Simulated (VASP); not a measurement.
# AgS (F-43m) in VASP: single point with PBE

Aim: the single point of AgS with PBE.

Everything below comes from runs of VASP 6.6.1. Logs are shortened: lines on timing, memory, paths and dates and some standing lists are left out, and cuts for length are marked.

## Step 1: The cell of the first run

It takes space group F-43m (No. 216, cubic). Conventional cell: a = 5.696 Å, b = 5.696 Å, c = 5.696 Å, α = 90.00°, β = 90.00°, γ = 90.00°. Within 3.3 Å of Ag (site symmetry -43m) lie 4 S at 2.47 Å. S (site symmetry -43m) has 4 Ag at 2.47 Å within 3.3 Å.

## Step 2: Single point, PBE

INCAR

```
ALGO = Normal
EDIFF = 1E-6
ENCUT = 520
GGA = PE
ISIF = 2
ISMEAR = 0
LASPH = T
LCHARG = T
LELF = T
LREAL = F
LVHAR = T
LWAVE = F
NBANDS = 16
NELM = 80
PREC = Accurate
SIGMA = 0.1
```

KPOINTS

```
k-points
0
Gamma
  14 14 14
```

POSCAR

```
AgS
1.0
    0.0000000000      2.8479481078      2.8479481078
    2.8479481078      0.0000000000      2.8479481078
    2.8479481078      2.8479481078      0.0000000000
Ag S
1 1
Direct
    0.0000000000      0.0000000000      0.0000000000
    0.2500000000      0.2500000000      0.2500000000
```

Potentials or basis: VASP PAW PBE potentials, release 64 (Ag, S).

On the command line:

```
$ cat potpaw_PBE.64/Ag/POTCAR potpaw_PBE.64/S/POTCAR > POTCAR
$ mpirun -np 1 vasp_std > vasp.out
```

OUTCAR:

```text
EDIFF = 1E-6
   ENCUT = 520
   GGA = PE
   ISIF = 2
   ISMEAR = 0
   LASPH = T
   LREAL = F
   NELM = 80
   PREC = Accurate

 ion  position               nearest neighbor table
   1  0.000  0.000  0.000-   2 2.47   2 2.47   2 2.47   2 2.47
   2  0.250  0.250  0.250-   1 2.47   1 2.47   1 2.47   1 2.47

  LATTYP: Found a face centered cubic cell.
 ALAT       =     5.6958962156

  Lattice vectors:

 A1 = (   0.0000000000,   2.8479481078,   2.8479481078)
 A2 = (   2.8479481078,   0.0000000000,   2.8479481078)
 A3 = (   2.8479481078,   2.8479481078,   0.0000000000)

Analysis of symmetry for initial positions (statically):
=====================================================================
 Subroutine PRICEL returns:
 Original cell was already a primitive cell.

 Routine SETGRP: Setting up the symmetry group for a
 face centered cubic supercell.

 Subroutine GETGRP returns: Found 24 space group operations
 (whereof 24 operations were pure point group operations)
 out of a pool of 48 trial point group operations.

The static configuration has the point symmetry T_d .

Analysis of symmetry for dynamics (positions and initial velocities):
=====================================================================
 Subroutine PRICEL returns:
 Original cell was already a primitive cell.

 Routine SETGRP: Setting up the symmetry group for a
 face centered cubic supercell.

 Subroutine GETGRP returns: Found 24 space group operations
 (whereof 24 operations were pure point group operations)
 out of a pool of 48 trial point group operations.

The dynamic configuration has the point symmetry T_d .

 Subroutine INISYM returns: Found 24 space group operations
 (whereof 24 operations are pure point group operations),
 and found     1 'primitive' translations

----------------------------------------------------------------------------------------

                                     Primitive cell

  volume of cell :      46.1983

  direct lattice vectors                    reciprocal lattice vectors
     0.000000000  2.847948108  2.847948108    -0.175564997  0.175564997  0.175564997
     2.847948108  0.000000000  2.847948108     0.175564997 -0.175564997  0.175564997
     2.847948108  2.847948108  0.000000000     0.175564997  0.175564997 -0.175564997

  length of vectors
     4.027606839  4.027606839  4.027606839     0.304087494  0.304087494  0.304087494

  position of ions in fractional coordinates (direct lattice)
     0.000000000  0.000000000  0.000000000
     0.250000000  0.250000000  0.250000000

  ion indices of the primitive-cell ions
   primitive index   ion index
                 1           1
                 2           2

----------------------------------------------------------------------------------------

 KPOINTS: k-points

Automatic generation of k-mesh.
 Grid dimensions read from file:
 generate k-points for:   14   14   14

 Generating k-lattice:

  Cartesian coordinates                     Fractional coordinates (reciprocal lattice)
    -0.012540357  0.012540357  0.012540357     0.071428571  0.000000000  0.000000000
     0.012540357 -0.012540357  0.012540357     0.000000000  0.071428571  0.000000000
     0.012540357  0.012540357 -0.012540357     0.000000000  0.000000000  0.071428571

  Length of vectors
     0.021720535  0.021720535  0.021720535

  Shift w.r.t. Gamma in fractional coordinates (k-lattice)
     0.000000000  0.000000000  0.000000000

 Subroutine IBZKPT returns following result:
 ===========================================

 Found    104 irreducible k-points:

 Following reciprocal coordinates:
            Coordinates               Weight
  0.000000  0.000000  0.000000      1.000000
  0.071429  0.000000  0.000000      8.000000
  0.142857  0.000000  0.000000      8.000000
  0.214286  0.000000  0.000000      8.000000
  0.285714  0.000000  0.000000      8.000000
  0.357143  0.000000  0.000000      8.000000
[... 16 lines left out ...]
  0.214286  0.142857  0.000000     24.000000
  0.285714  0.142857  0.000000     24.000000
 [... further k-points ...]
   k-points           NKPTS =    104   k-points in BZ     NKDIM =    104   number of bands    NBANDS=     16
   number of dos      NEDOS =    301   number of ions     NIONS =      2
   total plane-waves  NPLWV =  27000
   dimension x,y,z NGX =    30 NGY =   30 NGZ =   30
   dimension x,y,z NGXF=    60 NGYF=   60 NGZF=   60
   ions per type =               1   1
   NGX,Y,Z   is equivalent  to a cutoff of  12.38, 12.38, 12.38 a.u.
   NGXF,Y,Z  is equivalent  to a cutoff of  24.77, 24.77, 24.77 a.u.
 SYSTEM =  unknown system
   PREC   = accura    normal or accurate (medium, high low for compatibility)
   ISTART =      0    job   : 0-new  1-cont  2-samecut
   ICHARG =      2    charge: 1-file 2-atom 10-const
   ISPIN  =      1    spin polarized calculation?
   LNONCOLLINEAR =      F non collinear calculations
   LSORBIT =      F    spin-orbit coupling
   LASPH  =      T    aspherical Exc in radial PAW
   ENCUT  =  520.0 eV  38.22 Ry    6.18 a.u.   7.49  7.49  7.49*2*pi/ulx,y,z
   NELM   =     80;   NELMIN=  2; NELMDL= -5     # of ELM steps
   EDIFF  = 0.1E-05   stopping-criterion for ELM
   LREAL  =      F    real-space projection
   EDIFFG = 0.1E-04   stopping-criterion for IOM
   NSW    =      0    number of steps for IOM
   IBRION =     -1    ionic relax: 0-MD 1-quasi-New 2-CG
   NFREE  =      0    steps in history (QN), initial steepest desc. (CG)
   ISIF   =      2    stress and relaxation
   ISYM   =      2    0-nonsym 1-usesym 2-fastsym
   POTIM  = 0.5000    time-step for ionic-motion
   TEBEG  =    0.0;   TEEND  =   0.0 temperature during run
   PSTRESS=    0.0 pullay stress
   NELECT =      17.0000    total number of electrons
   NUPDOWN=      -1.0000    fix difference up-down
   EMIN   =  10.00;   EMAX   =-10.00  energy-range for DOS
   EFERMI =   0.00;   METHOD = LEGACY
   ISMEAR =     0;   SIGMA  =   0.10  broadening in eV -4-tet -1-fermi 0-gaus
   EFERMI_NEDOS =   21; number of points for ismear=-14 and -15
   IALGO  =     38    algorithm
   IMIX   =      4    mixing-type and parameters
     AMIX     =   0.40;   BMIX     =  1.00
     AMIX_MAG =   1.60;   BMIX_MAG =  1.00
  volume/ion in A,a.u.               =      23.10       155.88
  Fermi-wavevector in a.u.,A,eV,Ry     =   1.173138  2.216909 18.725053  1.376253
  Thomas-Fermi vector in A             =   2.309556
   LORBIT       =      0    0 simple, 1 ext, 2 COOP (PROOUT), +10 PAW based schemes
   GGA     = PE    functional components
   LHFCALC =     F    Hartree Fock is set to
   AEXX    =    0.0000 exact exchange contribution
   IVDW    =     0    specifies the selected vdW correction
   LEPSILON=     F    determine dielectric tensor
   LRPA    =     F    only Hartree local field effects (RPA)
 non-spin polarized calculation
 Gauss-broadening in eV      SIGMA  =   0.10
  energy-cutoff  :      520.00
  volume of cell :       46.20
 maximum number of plane-waves:      1267
 NGX is ok and might be reduce to    30
   NGX = 15   NGY = 15   NGZ = 15

 number of electron      17.0000000 magnetization

 Free energy of the ion-electron system (eV)
  ---------------------------------------------------
  ext. energy  EPLUGINS =         0.00000000
  ---------------------------------------------------
  free energy    TOTEN  =        -6.54638386 eV

  energy without entropy =       -6.53680400  energy(sigma->0) =       -6.54159393

 E-fermi :   3.4910     XC(G=0):  -9.4859

 val. band max:        3.4816487369   @ k =   0.5000   0.1429   0.0714
 cond. band min:       3.4970474298   @ k =  -0.2857   0.2143   0.0714
 fundamental gap:      0.0153986929
 Fermi energy:         3.4909509236

 k-point     1 :       0.0000    0.0000    0.0000
  band No.  band energies     occupation
      1      -9.2199      2.00000
      2      -1.4847      2.00000
      3      -1.4847      2.00000
      4      -1.4847      2.00000
      5      -0.0883      2.00000
      6      -0.0883      2.00000
[... 8 lines left out ...]
     15      15.9486      0.00000
     16      16.7017      0.00000

 k-point     2 :       0.0714    0.0000    0.0000
  band No.  band energies     occupation
      1      -9.1962      2.00000
      2      -1.4864      2.00000
      3      -1.4699      2.00000
      4      -1.4699      2.00000
      5      -0.0906      2.00000
      6      -0.0906      2.00000
[... 8 lines left out ...]
     15      15.6832      0.00000
     16      16.9081      0.00000

 k-point     3 :       0.1429    0.0000    0.0000
  band No.  band energies     occupation
      1      -9.1293      2.00000
      2      -1.4821      2.00000
      3      -1.4290      2.00000
      4      -1.4290      2.00000
      5      -0.0947      2.00000
      6      -0.0947      2.00000
[... 8 lines left out ...]
     15      15.2683      0.00000
     16      16.7323      0.00000

 k-point     4 :       0.2143    0.0000    0.0000
  band No.  band energies     occupation
      1      -9.0305      2.00000
      2      -1.4472      2.00000
      3      -1.3724      2.00000
      4      -1.3724      2.00000
      5      -0.0927      2.00000
      6      -0.0927      2.00000
[... 8 lines left out ...]
     15      15.0649      0.00000
     16      16.2642      0.00000

 k-point     5 :       0.2857    0.0000    0.0000
  band No.  band energies     occupation
      1      -8.9182      2.00000
      2      -1.3514      2.00000
      3      -1.3143      2.00000
      4      -1.3143      2.00000
      5      -0.0774      2.00000
      6      -0.0774      2.00000
[... 8 lines left out ...]
     15      15.2236      0.00000
     16      15.9076      0.00000

 k-point     6 :       0.3571    0.0000    0.0000
  band No.  band energies     occupation
      1      -8.8145      2.00000
      2      -1.2675      2.00000
      3      -1.2675      2.00000
      4      -1.1717      2.00000
      5      -0.0489      2.00000
      6      -0.0489      2.00000
[... 8 lines left out ...]
     15      15.7302      0.00000
     16      15.7302      0.00000

 k-point     7 :       0.4286    0.0000    0.0000
  band No.  band energies     occupation
      1      -8.7412      2.00000
      2      -1.2390      2.00000
      3      -1.2390      2.00000
      4      -0.9186      2.00000
      5      -0.0194      2.00000
      6      -0.0194      2.00000
[... 8 lines left out ...]
     15      16.3976      0.00000
     16      16.3976      0.00000

 k-point     8 :       0.5000    0.0000    0.0000
  band No.  band energies     occupation
      1      -8.7148      2.00000
      2      -1.2297      2.00000
      3      -1.2297      2.00000
      4      -0.7494      2.00000
      5      -0.0066      2.00000
      6      -0.0066      2.00000
[... 8 lines left out ...]
     15      16.7768      0.00000
     16      16.7768      0.00000

 k-point     9 :       0.0714    0.0714    0.0000
  band No.  band energies     occupation
      1      -9.1883      2.00000
      2      -1.5006      2.00000
      3      -1.4579      2.00000
      4      -1.4579      2.00000
      5      -0.1046      2.00000
      6      -0.0786      2.00000
[... 8 lines left out ...]
     15      15.9503      0.00000
     16      17.1119      0.00000
[... 172 lines left out ...]
 k-point    19 :      -0.2143    0.0714    0.0000
  band No.  band energies     occupation
      1      -8.9772      2.00000
      2      -1.4279      2.00000
      3      -1.3496      2.00000
      4      -1.3210      2.00000
      5      -0.1226      2.00000
      6      -0.0565      2.00000
[... 8 lines left out ...]
     15      15.4471      0.00000
     16      16.5868      0.00000

 k-point    20 :      -0.1429    0.0714    0.0000
  band No.  band energies     occupation
      1      -9.0806      2.00000
      2      -1.4816      2.00000
      3      -1.4080      2.00000
      4      -1.3806      2.00000
      5      -0.1204      2.00000
      6      -0.0717      2.00000
[... 8 lines left out ...]
     15      15.3711      0.00000
     16      17.0548      0.00000

 k-point    21 :      -0.0714    0.0714    0.0000
  band No.  band energies     occupation
      1      -9.1581      2.00000
      2      -1.4923      2.00000
      3      -1.4517      2.00000
      4      -1.4344      2.00000
      5      -0.1066      2.00000
      6      -0.0809      2.00000
[... 8 lines left out ...]
     15      15.5777      0.00000
     16      17.2433      0.00000

 k-point    22 :       0.1429    0.1429    0.0000
  band No.  band energies     occupation
      1      -9.0992      2.00000
      2      -1.5388      2.00000
      3      -1.3785      2.00000
      4      -1.3785      2.00000
      5      -0.1473      2.00000
      6      -0.0513      2.00000
[... 8 lines left out ...]
     15      15.9557      0.00000
     16      18.1851      0.00000

 k-point    23 :       0.2143    0.1429    0.0000
  band No.  band energies     occupation
      1      -9.0256      2.00000
      2      -1.5438      2.00000
      3      -1.3193      2.00000
      4      -1.3178      2.00000
      5      -0.1669      2.00000
      6      -0.0348      2.00000
[... 8 lines left out ...]
     15      15.8729      0.00000
     16      18.0163      0.00000

 k-point    24 :       0.2857    0.1429    0.0000
  band No.  band energies     occupation
      1      -8.9283      2.00000
      2      -1.5043      2.00000
      3      -1.2506      2.00000
      4      -1.2484      2.00000
      5      -0.1660      2.00000
      6      -0.0173      2.00000
[... 8 lines left out ...]
     15      15.8753      0.00000
     16      17.5477      0.00000

 [... further k-points ...]
[... 5 lines left out ...]
  --------------------------------------------------------------------------------------
  -------------------------------------------------------------------------------------
  Total       -0.0361814     -0.0361814     -0.0361814      0.0000000      0.0000000      0.0000000
  in kB       -1.2547847     -1.2547847     -1.2547847      0.0000000      0.0000000      0.0000000
  external PRESSURE =      -1.2547847 kB  Pullay stress =       0.0000000 kB

 VOLUME and BASIS-vectors are now :
 -----------------------------------------------------------------------------
  energy-cutoff  :      520.00
  volume of cell :       46.20
      direct lattice vectors                 reciprocal lattice vectors
     0.000000000  2.847948108  2.847948108    -0.175564997  0.175564997  0.175564997
     2.847948108  0.000000000  2.847948108     0.175564997 -0.175564997  0.175564997
     2.847948108  2.847948108  0.000000000     0.175564997  0.175564997 -0.175564997

 POSITION                                       TOTAL-FORCE (eV/Angst)
 -----------------------------------------------------------------------------------
      0.00000      0.00000      0.00000        -0.000000     -0.000000     -0.000000
      1.42397      1.42397      1.42397         0.000000      0.000000      0.000000
 -----------------------------------------------------------------------------------
    total drift:                                0.000000      0.000000      0.000000

  FREE ENERGIE OF THE ION-ELECTRON SYSTEM (eV)
  ---------------------------------------------------
  free  energy   TOTEN  =        -6.5463838568 eV

  energy  without entropy=       -6.5368039956  energy(sigma->0) =       -6.54159393
```

Run time: 53 s. Hardware: 1 thread of AMD EPYC 7R13 (Zen 3), shared host; peak memory 0.19 GiB.

Results:

```
Free energy            : -6.5464 eV
Pressure               : -0.1 GPa
Band gap on the k mesh : zero (an odd number of electrons rules out a gap without spin polarisation)
```
